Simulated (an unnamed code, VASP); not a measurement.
## One calculation of SiTe, two programs

File POSCAR:

```
SiTe
1.0
    3.4416240000      0.0000000000      0.0000000000
    0.0000000000      3.4416240000      0.0000000000
    0.0000000000      0.0000000000      3.4416240000
Te Si
1 1
Direct
    0.5000000000      0.5000000000      0.5000000000
    0.0000000000      0.0000000000      0.0000000000
```

The input INCAR.step1:

```
SYSTEM = SiTe
PREC = Accurate
ENCUT = 550
ISMEAR = -1
SIGMA = 0.1102
LREAL = .FALSE.
LASPH = .TRUE.
NELM = 200
LNONCOLLINEAR = .TRUE.
MAGMOM = 0 0 0 0 0 0
LSORBIT = .TRUE.
GGA_COMPAT = .FALSE.
NBANDS = 22
GGA = PE
ALGO = Normal
EDIFF = 1E-5
LWAVE = .TRUE.
LCHARG = .FALSE.
```

The input INCAR.step2:

```
SYSTEM = SiTe
PREC = Accurate
ENCUT = 550
EDIFF = 1E-6
ISMEAR = -1
SIGMA = 0.1102
LREAL = .FALSE.
LASPH = .TRUE.
NELM = 200
ALGO = Normal
ISIF = 2
LWAVE = .FALSE.
LCHARG = .FALSE.
LNONCOLLINEAR = .TRUE.
MAGMOM = 0 0 0 0 0 0
LORBIT = 11
LSORBIT = .TRUE.
GGA_COMPAT = .FALSE.
LORBMOM = .TRUE.
METAGGA = R2SCAN
LMIXTAU = .TRUE.
NBANDS = 22
ISTART = 1
```

File KPOINTS:

```
Automatic mesh
0
G
  5 5 5
  0 0 0
```

Input for the unnamed code:

```yaml
crystal:
  lattice:
    - [3.441624, 0.0, 0.0]
    - [0.0, 3.441624, 0.0]
    - [0.0, 0.0, 3.441624]
  atoms:
    - { symbol: Te, position: [0.5, 0.5, 0.5] }
    - { symbol: Si, position: [0.0, 0.0, 0.0] }
  symmetry: { tolerance: 0.0003 }
kpoints:
  mp_grid: { grid: [5, 5, 5], shift: [0, 0, 0] }
magnetization:
  noncollinear: true
  spin_orbit: true
scf:
  occupations: { method: fermi_dirac, width: 0.1102 }
hamiltonian:
  pseudopotentials: { kind: paw_fr }
  xc: r2scan
basis:
  ecutwfc: 500
output:
  forces: true
  stress: true
  eigenvalues: true
```

Alike in both runs: task single point; functional r2SCAN; k mesh 5 × 5 × 5; occupations fermi-dirac, width 0.1102 eV; non-collinear spin, spin-orbit coupling.

|  | VASP | unnamed code |
| --- | --- | --- |
| version | VASP 6.6.1 | unnamed code |
| potentials or method | VASP PAW PBE potentials, release 64 (Te, Si) | PAW plane waves |
| plane-wave cutoff (eV) | 550 | 500 |
| valence electrons in the cell | 10 | 20 |

|  | VASP | unnamed code | unnamed code less VASP |
| --- | --- | --- | --- |
| pressure (GPa) | 8.0 | 8.0 | +0.02 |

VASP's potentials were made for PBE, not for r2SCAN. The functional is the same, so the differences come from potentials, cutoffs and numerics. VASP's potentials hold 10 valence electrons a cell and the unnamed code's 20, so a difference there can come from the potentials and not from the codes.

The k mesh is coarse, so the values compare programs but aren't converged.

Run times:

- unnamed code: 5.9 s of wall time on 1 thread of an Intel Xeon Platinum 8375C (Ice Lake), started by `dft run input.yaml --threads 1 --pin off --max-ram 2560MiB --backend cpu --events-out ev --progress --plain --runs-dir out`.

Each time is that of a single run on a shared host, so it is rough. A time includes anything else that the run computed. The unnamed code was a development build.
